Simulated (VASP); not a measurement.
# CdS (P6_3mc) in VASP: settings compared, part 2 of 2

VASP 6.6.1. The steps go on from the part before.

## 3. Relaxation of cell and atoms, r2SCAN+D3(BJ)

POSCAR reads:

```
CdS
1.0
    4.1500000000      0.0000000000      0.0000000000
   -2.0750000000      3.5940054257      0.0000000000
    0.0000000000      0.0000000000      6.7370000000
Cd S
2 2
Direct
    0.6666666667      0.3333333333      0.5000000000
    0.3333333333      0.6666666667      0.0000000000
    0.6666666667      0.3333333333      0.8750000000
    0.3333333333      0.6666666667      0.3750000000
```

INCAR.step1 reads:

```
  PREC = Accurate
  ENCUT = 550
  ISMEAR = -1
  SIGMA = 0.05
  LREAL = F
  LASPH = T
  NELM = 120
  GGA = PE
  ALGO = Normal
  EDIFF = 1E-5
  LWAVE = T
  LCHARG = F
  GGA_COMPAT = F
  IBRION = 2
  ISIF = 3
  EDIFFG = -0.005
  NELMIN = 4
  NSW = 100
```

INCAR.step2 reads:

```
  PREC = Accurate
  ENCUT = 550
  EDIFF = 1E-7
  ISMEAR = -1
  SIGMA = 0.05
  LREAL = F
  LASPH = T
  NELM = 120
  ALGO = Normal
  ISIF = 3
  LWAVE = F
  LCHARG = F
  METAGGA = R2SCAN
  LMIXTAU = T
  IVDW = 12
  VDW_S6 = 1.0
  VDW_S8 = 0.78981345
  VDW_A1 = 0.49484001
  VDW_A2 = 5.73083694
  IBRION = 2
  NSW = 80
  EDIFFG = -0.01
  ISTART = 1
  GGA_COMPAT = F
  NELMIN = 4
```

KPOINTS reads:

```
regular mesh
0
Gamma
  7 7 4
```

Potentials or basis: VASP PAW PBE potentials, release 64 (Cd, S).

Command:

```console
cat potpaw_PBE.64/Cd/POTCAR potpaw_PBE.64/S/POTCAR > POTCAR
cp INCAR.step1 INCAR
mpirun -np 1 vasp_std > vasp.out
cp INCAR.step2 INCAR
mpirun -np 1 vasp_std > vasp.out
```

OUTCAR:

```text
PREC = Accurate
   ENCUT = 550
   EDIFF = 1E-7
   ISMEAR = -1
   LREAL = F
   LASPH = T
   NELM = 120
   ISIF = 3
   METAGGA = R2SCAN
   IVDW = 12
   IBRION = 2
   NSW = 80
   EDIFFG = -0.01
   ISTART = 1
   NELMIN = 4
 IVDW          = 12

 ion  position               nearest neighbor table
   1  0.667  0.333  0.500-   3 2.53   4 2.54   4 2.54   4 2.54
   2  0.333  0.667  0.000-   4 2.53   3 2.54   3 2.54   3 2.54
   3  0.667  0.333  0.875-   1 2.53   2 2.54   2 2.54   2 2.54
   4  0.333  0.667  0.375-   2 2.53   1 2.54   1 2.54   1 2.54

  LATTYP: Found a hexagonal cell.
 ALAT       =     4.1500000000
 C/A-ratio  =     1.6233734940

  Lattice vectors:

 A1 = (   4.1500000000,   0.0000000000,   0.0000000000)
 A2 = (  -2.0750000000,   3.5940054257,   0.0000000000)
 A3 = (   0.0000000000,   0.0000000000,   6.7370000000)

Analysis of symmetry for initial positions (statically):
=====================================================================
 Subroutine PRICEL returns:
 Original cell was already a primitive cell.

 Routine SETGRP: Setting up the symmetry group for a
 hexagonal supercell.

 Subroutine GETGRP returns: Found 12 space group operations
 (whereof  6 operations were pure point group operations)
 out of a pool of 24 trial point group operations.

The static configuration has the point symmetry C_3v.
 The point group associated with its full space group is C_6v.

Analysis of symmetry for dynamics (positions and initial velocities):
=====================================================================
 Subroutine PRICEL returns:
 Original cell was already a primitive cell.

 Routine SETGRP: Setting up the symmetry group for a
 hexagonal supercell.

 Subroutine GETGRP returns: Found 12 space group operations
 (whereof  6 operations were pure point group operations)
 out of a pool of 24 trial point group operations.

The dynamic configuration has the point symmetry C_3v.
 The point group associated with its full space group is C_6v.

 Subroutine INISYM returns: Found 12 space group operations
[... 95 lines left out ...]
   LNONCOLLINEAR =      F non collinear calculations
   LSORBIT =      F    spin-orbit coupling
   LASPH  =      T    aspherical Exc in radial PAW
   ENCUT  =  550.0 eV  40.42 Ry    6.36 a.u.   7.94  7.94 12.88*2*pi/ulx,y,z
   NELM   =    120;   NELMIN=  4; NELMDL=  0     # of ELM steps
   EDIFF  = 0.1E-06   stopping-criterion for ELM
   LREAL  =      F    real-space projection
   EDIFFG = -.1E-01   stopping-criterion for IOM
   NSW    =     80    number of steps for IOM
   IBRION =      2    ionic relax: 0-MD 1-quasi-New 2-CG
   NFREE  =      1    steps in history (QN), initial steepest desc. (CG)
   ISIF   =      3    stress and relaxation
   ISYM   =      2    0-nonsym 1-usesym 2-fastsym
   POTIM  = 0.5000    time-step for ionic-motion
   TEBEG  =    0.0;   TEEND  =   0.0 temperature during run
   PSTRESS=    0.0 pullay stress
   NELECT =      36.0000    total number of electrons
   NUPDOWN=      -1.0000    fix difference up-down
   EMIN   =  10.00;   EMAX   =-10.00  energy-range for DOS
   EFERMI =   0.00;   METHOD = LEGACY
   ISMEAR =    -1;   SIGMA  =   0.05  broadening in eV -4-tet -1-fermi 0-gaus
   EFERMI_NEDOS =   21; number of points for ismear=-14 and -15
   IALGO  =     38    algorithm
   IMIX   =      4    mixing-type and parameters
     AMIX     =   0.40;   BMIX     =  1.00
     AMIX_MAG =   1.60;   BMIX_MAG =  1.00
  volume/ion in A,a.u.               =      25.12       169.52
  Fermi-wavevector in a.u.,A,eV,Ry     =   1.162727  2.197236 18.394190  1.351935
  Thomas-Fermi vector in A             =   2.299285
   LORBIT       =      0    0 simple, 1 ext, 2 COOP (PROOUT), +10 PAW based schemes
   METAGGA = R2SCAN    functional components
   LHFCALC =     F    Hartree Fock is set to
   AEXX    =    0.0000 exact exchange contribution
   IVDW    =    12    specifies the selected vdW correction
   LEPSILON=     F    determine dielectric tensor
   LRPA    =     F    only Hartree local field effects (RPA)
 conjugate gradient relaxation of ions
 non-spin polarized calculation
  energy-cutoff  :      550.00
  volume of cell :      100.48
 maximum number of plane-waves:      2972
 NGX is ok and might be reduce to    32

--------------------------------------- Ionic step        1  -------------------------------------------

 number of electron      36.0000006 magnetization

 Free energy of the ion-electron system (eV)
  ---------------------------------------------------
  ext. energy  EPLUGINS =         0.00000000
  ---------------------------------------------------
  free energy    TOTEN  =       -59.37624176 eV

  energy without entropy =      -59.37624176  energy(sigma->0) =      -59.37624176

------------------------ aborting loop because EDIFF is reached ----------------------------------------

 Edisp (eV)   -0.58388

 E8    (eV) :    -0.1847
[... 75 lines left out ...]
--------------------------------------- Ionic step        3  -------------------------------------------

 number of electron      36.0000004 magnetization

 Free energy of the ion-electron system (eV)
  ---------------------------------------------------
  ext. energy  EPLUGINS =         0.00000000
  ---------------------------------------------------
  free energy    TOTEN  =       -59.37768203 eV

  energy without entropy =      -59.37768202  energy(sigma->0) =      -59.37768202

 E-fermi :   1.7887     XC(G=0):  -9.6608

 val. band max:        0.9362579488   @ k =   0.0000   0.0000   0.0000
 cond. band min:       2.5821758723   @ k =   0.0000   0.0000   0.0000
 fundamental gap:      1.6459179234
 Fermi energy:         1.7887347438

 k-point     1 :       0.0000    0.0000    0.0000
  band No.  band energies     occupation
      1     -11.8610      2.00000
      2     -11.4389      2.00000
      3      -6.9674      2.00000
      4      -6.9573      2.00000
      5      -6.9573      2.00000
      6      -6.8678      2.00000
[... 624 lines left out ...]
  FREE ENERGIE OF THE ION-ELECTRON SYSTEM (eV)
  ---------------------------------------------------
  free  energy   TOTEN  =       -59.9610685938 eV

  energy  without entropy=      -59.9610685915  energy(sigma->0) =      -59.96106859

 reached required accuracy - stopping structural energy minimisation
```

OSZICAR.step1:

```text
N       E                     dE             d eps       ncg     rms          rms(c)
DAV:   1     0.258419876007E+03    0.25842E+03   -0.18329E+04  1056   0.157E+03
DAV:   2     0.160383231509E+01   -0.25682E+03   -0.25147E+03  1164   0.366E+02
DAV:   3    -0.131834696333E+02   -0.14787E+02   -0.14720E+02  1308   0.871E+01
DAV:   4    -0.133527275859E+02   -0.16926E+00   -0.16916E+00  1212   0.938E+00
[... 109 lines left out ...]
       N       E                     dE             d eps       ncg     rms          rms(c)
DAV:   1    -0.122983603833E+02   -0.26930E-05   -0.92046E-05  1056   0.832E-02    0.113E-02
DAV:   2    -0.122983591023E+02    0.12810E-05   -0.41422E-06   528   0.246E-02    0.465E-03
DAV:   3    -0.122983587060E+02    0.39629E-06   -0.99047E-07   528   0.670E-03    0.237E-03
DAV:   4    -0.122983585009E+02    0.20511E-06   -0.19638E-07   528   0.339E-03
  17 F= -.12298359E+02 E0= -.12298358E+02  d E =-.167566E-04
```

It took 21 min on 1 thread of Oxide Virtual Turin-like, shared host; peak memory 0.24 GiB.

Results:

- Free energy: -59.9611 eV
- Relaxed volume: 25.14 Å³/atom
- Relaxed cell: a = 4.146 Å, b = 4.146 Å, c = 6.757 Å, α = 90.00°, β = 90.00°, γ = 120.00°
- Space group after relaxing (to 0.1 Å): P6_3mc (No. 186)
- Energy gained by relaxing: 0.2 meV/atom
- Ionic steps: 3
- Pressure after relaxing: 0.0 GPa
- Largest force after relaxing: 0.008 eV/Å
- Band gap on the k mesh: 1.65 eV
- Dispersion energy per atom: -0.146 eV

Forces on the atoms (eV/Å):
```
Cd   0.000  0.000 -0.008
Cd   0.000  0.000 -0.008
S    0.000  0.000  0.008
S    0.000  0.000  0.008
```

Step by step:
| step | energy change (eV) | largest force (eV/Å) | pressure (GPa) | volume (Å³) |
| --- | --- | --- | --- | --- |
| 1 | 0.0000 | 0.0715 | 0.04 | 100.48 |
| 2 | -0.0009 | 0.0020 | -0.02 | 100.58 |
| 3 | -0.0009 | 0.0084 | -0.02 | 100.57 |

Final structure:
```cif
data_structure
_symmetry_space_group_name_H-M 'P 1'
_symmetry_Int_Tables_number 1
_cell_length_a 4.1456
_cell_length_b 4.1456
_cell_length_c 6.7570
_cell_angle_alpha 90.000
_cell_angle_beta 90.000
_cell_angle_gamma 120.000
_cell_volume 100.57
loop_
_atom_site_label
_atom_site_type_symbol
_atom_site_fract_x
_atom_site_fract_y
_atom_site_fract_z
_atom_site_occupancy
Cd1 Cd 0.66667 0.33333 0.49956 1
Cd2 Cd 0.33333 0.66667 0.99956 1
S1 S 0.66667 0.33333 0.87544 1
S2 S 0.33333 0.66667 0.37544 1
```

Caveat: the PAW data sets were made with another functional, which shifts forces and pressure a little. r2SCAN opens gaps a little over a GGA but as a rule still falls short of measured ones.

## 4. Relaxation of cell and atoms, r2SCAN+D4

POSCAR is that of step 3.

INCAR.step1 reads:

```
SYSTEM = CdS
PREC     = Accurate       ! precision mode
ENCUT    = 550            ! plane-wave cutoff, eV
ISMEAR   = -1             ! smearing method
SIGMA    = 0.05           ! smearing width, eV
LREAL    = .False.        ! projectors in reciprocal space
LASPH    = .True.         ! aspherical terms in the spheres
NELM     = 120            ! most SCF steps
GGA      = PE             ! functional
ALGO     = Normal         ! electronic algorithm
EDIFF    = 1E-5           ! SCF threshold, eV
LWAVE    = .True.         ! write WAVECAR
LCHARG   = .False.        ! write CHGCAR
GGA_COMPAT= .False.      
IBRION   = 2              ! ionic algorithm
ISIF     = 3              ! what is computed and relaxed
EDIFFG   = -0.005         ! ionic threshold
NELMIN   = 4            
NSW      = 100            ! ionic steps
```

INCAR.step2 reads:

```
SYSTEM = CdS
PREC     = Accurate       ! precision mode
ENCUT    = 550            ! plane-wave cutoff, eV
EDIFF    = 1E-7           ! SCF threshold, eV
ISMEAR   = -1             ! smearing method
SIGMA    = 0.05           ! smearing width, eV
LREAL    = .False.        ! projectors in reciprocal space
LASPH    = .True.         ! aspherical terms in the spheres
NELM     = 120            ! most SCF steps
ALGO     = Normal         ! electronic algorithm
ISIF     = 3              ! what is computed and relaxed
LWAVE    = .False.        ! write WAVECAR
LCHARG   = .False.        ! write CHGCAR
METAGGA  = R2SCAN         ! meta-GGA
LMIXTAU  = .True.       
IVDW     = 13             ! dispersion correction
VDW_S6   = 1.0          
VDW_S8   = 0.6018749    
VDW_A1   = 0.51559235   
VDW_A2   = 5.77342911   
IBRION   = 2              ! ionic algorithm
NSW      = 80             ! ionic steps
EDIFFG   = -0.01          ! ionic threshold
ISTART   = 1            
GGA_COMPAT= .False.      
NELMIN   = 4
```

KPOINTS reads:

```
regular mesh
0
Gamma
  7 7 4
  0 0 0
```

Command:

```console
cat potpaw_PBE.64/Cd/POTCAR potpaw_PBE.64/S/POTCAR > POTCAR
cp INCAR.step1 INCAR
mpirun -np 1 vasp_std > vasp.out
cp INCAR.step2 INCAR
mpirun -np 1 vasp_std > vasp.out
```

It took 15 min on 1 thread of Oxide Virtual Turin-like, shared host; peak memory 0.24 GiB.

Results (log left out):

- Free energy: -59.8446 eV
- Relaxed volume: 25.23 Å³/atom
- Relaxed cell: a = 4.151 Å, b = 4.151 Å, c = 6.763 Å, α = 90.00°, β = 90.00°, γ = 120.00°
- Space group after relaxing (to 0.1 Å): P6_3mc (No. 186)
- Energy gained by relaxing: 0.3 meV/atom
- Ionic steps: 4
- Pressure after relaxing: 0.0 GPa
- Largest force after relaxing: 0.007 eV/Å
- Band gap on the k mesh: 1.64 eV
- Dispersion energy per atom: -0.116 eV

Forces on the atoms (eV/Å):
```
Cd   0.000  0.000 -0.007
Cd   0.000  0.000 -0.007
S    0.000  0.000  0.007
S    0.000  0.000  0.007
```

Step by step:
| step | energy change (eV) | largest force (eV/Å) | pressure (GPa) | volume (Å³) |
| --- | --- | --- | --- | --- |
| 1 | 0.0000 | 0.0718 | 0.28 | 100.48 |
| 2 | -0.0012 | 0.0006 | -0.12 | 101.13 |
| 3 | -0.0013 | 0.0136 | -0.04 | 101.00 |
| 4 | -0.0013 | 0.0070 | 0.01 | 100.92 |

Final structure:
```
CELL_PARAMETERS angstrom
4.15088 0.00000 0.00000
-2.07544 3.59477 0.00000
0.00000 0.00000 6.76332
ATOMIC_POSITIONS crystal
Cd 0.66667 0.33333 0.49949
Cd 0.33333 0.66667 0.99949
S 0.66667 0.33333 0.87551
S 0.33333 0.66667 0.37551
```

Levels at points of the mesh, in eV from the valence-band top:
```tsv
k point	band 15	band 16	band 17	band 18	band 19	band 20	band 21	band 22
(0.00, 0.00, 0.00)	-0.75	-0.05	0.00	0.00	1.64	3.25	7.00	7.00
(0.00, 0.00, 0.50)	-0.39	-0.39	-0.39	-0.39	3.29	3.29	6.62	6.62
```

Caveat: the PAW data sets were made with another functional, which shifts forces and pressure a little. r2SCAN opens gaps a little over a GGA but as a rule still falls short of measured ones.

## 5. Single point, r2SCAN, non-collinear spin, zero start, spin-orbit coupling

This run uses another cell than the first one, of 24.62 Å³/atom.

POSCAR reads:

```
CdS
1.0
    4.1221468118      0.0000000000      0.0000000000
   -2.0610734059      3.5698838571      0.0000000000
    0.0000000000      0.0000000000      6.6917838725
Cd S
2 2
Direct
    0.6666666667      0.3333333333      0.5000000000
    0.3333333333      0.6666666667      0.0000000000
    0.6666666667      0.3333333333      0.8750000000
    0.3333333333      0.6666666667      0.3750000000
```

INCAR.step1 reads:

```
SYSTEM = CdS
PREC     = Accurate       ! precision mode
ENCUT    = 550            ! plane-wave cutoff, eV
ISMEAR   = -1             ! smearing method
SIGMA    = 0.05           ! smearing width, eV
LREAL    = .False.        ! projectors in reciprocal space
LASPH    = .True.         ! aspherical terms in the spheres
NELM     = 200            ! most SCF steps
MAGMOM   = 0 0 0 0 0 0 0 0 0 0 0 0 ! initial moments
LSORBIT  = .True.         ! spin-orbit coupling
GGA_COMPAT= .False.      
NBANDS   = 50             ! bands
GGA      = PE             ! functional
ALGO     = Normal         ! electronic algorithm
EDIFF    = 1E-5           ! SCF threshold, eV
LWAVE    = .True.         ! write WAVECAR
LCHARG   = .False.        ! write CHGCAR
```

INCAR.step2 reads:

```
SYSTEM = CdS
PREC     = Accurate       ! precision mode
ENCUT    = 550            ! plane-wave cutoff, eV
EDIFF    = 1E-6           ! SCF threshold, eV
ISMEAR   = -1             ! smearing method
SIGMA    = 0.05           ! smearing width, eV
LREAL    = .False.        ! projectors in reciprocal space
LASPH    = .True.         ! aspherical terms in the spheres
NELM     = 200            ! most SCF steps
ALGO     = Normal         ! electronic algorithm
ISIF     = 2              ! what is computed and relaxed
LWAVE    = .False.        ! write WAVECAR
LCHARG   = .True.         ! write CHGCAR
MAGMOM   = 0 0 0 0 0 0 0 0 0 0 0 0 ! initial moments
LORBIT   = 11             ! projections on sites
LSORBIT  = .True.         ! spin-orbit coupling
GGA_COMPAT= .False.      
LORBMOM  = .True.       
METAGGA  = R2SCAN         ! meta-GGA
LMIXTAU  = .True.       
LVHAR    = .True.       
NBANDS   = 50             ! bands
ISTART   = 1
```

KPOINTS is that of step 4.

Command:

```console
cat potpaw_PBE.64/Cd/POTCAR potpaw_PBE.64/S/POTCAR > POTCAR
cp INCAR.step1 INCAR
mpirun -np 1 vasp_ncl > vasp.out
cp INCAR.step2 INCAR
mpirun -np 1 vasp_ncl > vasp.out
```

Run time: 62 min. Hardware: 1 thread of Oxide Virtual Turin-like, shared host; peak memory 0.64 GiB.

Results (log left out):

```yaml
Free_energy: -59.4113 eV
Pressure: 2.3 GPa
Largest_force: 0.075 eV/Å
Net_moment: 0.00 μB per cell
Valence_electrons_inside_the_program's_atomic_spheres: Cd 10.31; S 3.75
```

Forces in eV/Å, atoms in the order of the input:
```
Cd   0.000  0.000 -0.075
Cd   0.000  0.000 -0.075
S    0.000  0.000  0.075
S    0.000  0.000  0.075
```

Stress tensor (GPa, compression positive):
```
2.09 0.00 0.00
0.00 2.09 0.00
0.00 0.00 2.78
```

Moments on the atoms (μB; x, y, z):
```
Cd  0.00 0.00 0.00
Cd  0.00 0.00 0.00
S   0.00 0.00 0.00
S   0.00 0.00 0.00
```

Caveat: the PAW data sets were made with another functional, which shifts forces and pressure a little.

## 6. Overview

```csv
task,level,spin,cell,k mesh,cutoff (eV),smearing,gap on the mesh (eV),pressure (GPa),relaxed volume (Å³/atom),largest force (eV/Å)
single point,PBE,off,"a = 4.150, b = 4.150, c = 6.737 Å, angles 90.0, 90.0, 120.0°, 4 atoms",6 × 6 × 2,500,gaussian 0.01 eV,1.20,2.4,-,0.07
relaxation of cell and atoms,r2SCAN+D3(BJ),off,"relaxed from a = 4.150, b = 4.150, c = 6.737 Å, angles 90.0, 90.0, 120.0°, 4 atoms",7 × 7 × 4,550,fermi-dirac 0.05 eV,1.65,0.0,25.14,0.01
relaxation of cell and atoms,r2SCAN+D4,off,"relaxed from a = 4.150, b = 4.150, c = 6.737 Å, angles 90.0, 90.0, 120.0°, 4 atoms",7 × 7 × 4,550,fermi-dirac 0.05 eV,1.64,0.0,25.23,0.01
single point,r2SCAN,"non-collinear, zero start, SOC","a = 4.122, b = 4.122, c = 6.692 Å, angles 90.0, 90.0, 120.0°, 4 atoms",7 × 7 × 4,550,fermi-dirac 0.05 eV,-,2.3,-,0.08
```

Alike in all rows: potentials or basis VASP PAW PBE potentials, release 64 (Cd, S).

Caveats: some runs use coarse meshes; the PAW data sets were made with another functional, which shifts forces and pressure a little (at least some runs).

Total energies depend on the potentials used, so only differences within one code and one set of settings carry meaning.
